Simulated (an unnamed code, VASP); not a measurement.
Two plane-wave programs on As

Contents of INCAR:

```
PREC = Accurate
ENCUT = 400
EDIFF = 1E-6
ISMEAR = 0
SIGMA = 0.05
LREAL = False
LASPH = True
NELM = 120
ALGO = Normal
ISIF = 2
LWAVE = False
LCHARG = True
LDIPOL = True
IDIPOL = 3
DIPOL = 0.5 0.5 0.375
GGA = PE
IVDW = 12
LELF = True
LVHAR = True
LVACPOTAV = True
NBANDS = 38
GGA_COMPAT = False
NELMDL = -8
```

File KPOINTS:

```
Automatic mesh
0
Gamma
  9 9 1
```

File POSCAR:

```
As
1.0
    3.5713380906      0.0000000000      0.0000000000
   -1.7856690453      3.0928695120      0.0000000000
    0.0000000000      0.0000000000     20.2952802043
As
4
Direct
    0.3333333333      0.6666666667      0.2905917062
    0.6666666667      0.3333333333      0.2217264287
    0.6666666667      0.3333333333      0.5289545203
    0.3333333333      0.6666666667      0.4600892428
```

Input for the unnamed code:

```yaml
crystal:
  lattice:
    - [3.5713380906, 0.0, 0.0]
    - [-1.7856690453, 3.092869512, 0.0]
    - [0.0, 0.0, 20.2952802043]
  atoms:
    - { symbol: As, position: [0.3333333333, 0.6666666667, 0.2905917062] }
    - { symbol: As, position: [0.6666666667, 0.3333333333, 0.2217264287] }
    - { symbol: As, position: [0.6666666667, 0.3333333333, 0.5289545203] }
    - { symbol: As, position: [0.3333333333, 0.6666666667, 0.4600892428] }
basis:
  ecutwfc: 420
kpoints:
  mp_grid: { grid: [9, 9, 1] }
hamiltonian:
  xc: pbe
  dispersion: d3bj
scf:
  occupations: { method: gaussian, width: 0.05 }
output:
  forces: true
  eigenvalues: true
efield:
  axis: 3
  dipole_correction: true
  ramp_width: 0.04
```

Alike in both runs: task single point; functional PBE; dispersion D3(BJ); k mesh 9 × 9 × 1; occupations gaussian, width 0.05 eV; no spin polarisation.

|  | VASP | unnamed code |
| --- | --- | --- |
| version | VASP 6.6.1 | unnamed code |
| potentials or method | VASP PAW PBE potentials, release 64 (As_d) | scalar-relativistic, plane waves, PAW |
| plane-wave cutoff (eV) | 400 | 420 |
| valence electrons in the cell | 60 | 60 |

|  | VASP | unnamed code | unnamed code less VASP |
| --- | --- | --- | --- |
| gap on the k mesh at the Fermi level (eV) | 0.94 | 0.95 | +0.011 |
| least direct gap on the mesh (eV) | 1.46 | 1.47 | +0.011 |
| rms of the force components (eV/Å) | 0.062 | 0.069 | +0.0067 |

Atom by atom the forces differ by 0.016 eV/Å (rms over components).

Time and hardware:

|  | unnamed code | VASP |
| --- | --- | --- |
| wall time | 5.6 s | not given |
| run on | 1 thread | 1 core |
| processor | Intel Xeon 6975P-C (Granite Rapids) | AMD EPYC 7R43 (Zen 3) |
| launch command | `dft run input.yaml --threads 1 --pin off --max-ram 3072MiB --backend cpu --events-out ev --progress --plain --runs-dir out` | `mpirun -np 1 vasp_std > vasp.out` |

Each time is that of a single run on a shared host, so it is rough. A time includes anything else that the run computed. The unnamed code was a development build. These times show the scale of the cost.
